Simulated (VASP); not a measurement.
Write the native input for VASP 6.6.1 that does the following.

```yaml
Task: single point
Functional: PBE
Potentials_or_basis: VASP PAW PBE potentials, release 64 (Tm_3, F), 4f in core
Cutoff: 600 eV
k_mesh: 6 × 4 × 2
Occupations: gaussian, width 0.2 eV
Spin: no spin polarisation
Dipole_correction: no
Mended: yes
Further_INCAR_settings: ALGO = Normal; EDIFF = 1e-06; NBANDS = 44
```

The structure of Tm3F lies in POSCAR:

```
Tm3F
1.0
    0.0000000000      0.0000000000     -3.3847272571
    0.0000000000     -5.4802413619      0.0000000000
  -10.9604827237      0.0000000000      0.0000000000
Tm F
6 2
Direct
    0.0000000000      0.5000000000      0.7500000000
    0.0000000000      0.5000000000      0.2500000000
    0.5000000000      1.0000000000      0.7500000000
    0.5000000000      1.0000000000      0.2500000000
    0.5000000000      0.5000000000      0.5000000000
    0.5000000000      0.5000000000      1.0000000000
    0.0000000000      1.0000000000      1.0000000000
    0.0000000000      1.0000000000      0.5000000000
```

The input as run:

INCAR

```
SYSTEM = Tm3F
PREC = Accurate
ENCUT = 600
EDIFF = 1E-6
ISMEAR = 0
SIGMA = 0.2
LREAL = .FALSE.
LASPH = .TRUE.
NELM = 200
ALGO = Normal
ISIF = 2
LWAVE = .FALSE.
LCHARG = .FALSE.
GGA = PE
NBANDS = 44
GGA_COMPAT = .FALSE.
LMAXMIX = 6
```

KPOINTS

```
regular mesh
0
G
  6 4 2
  0 0 0
```

Potentials or basis: VASP PAW PBE potentials, release 64 (Tm_3, F), 4f in core.

Run with:

```console
$ cat potpaw_PBE.64/Tm_3/POTCAR potpaw_PBE.64/F/POTCAR > POTCAR
$ mpirun -np 1 vasp_std > vasp.out
```

Results of the run:

```json
{
 "Pressure": "0.5 GPa",
 "Band gap on the k mesh": "zero (bands 34 and 35 overlap by 0.59 eV)"
}
```

Caveat: spin-orbit coupling is left out, which moves the levels of the heavy elements; the 4f electrons are frozen in the core, so they carry no moment and show no levels; the run has no spin polarisation.

It took 3.5 min on 1 thread of Intel(R) Xeon(R) 6975P-C (Granite Rapids) (shared host), peak memory 0.45 GiB.
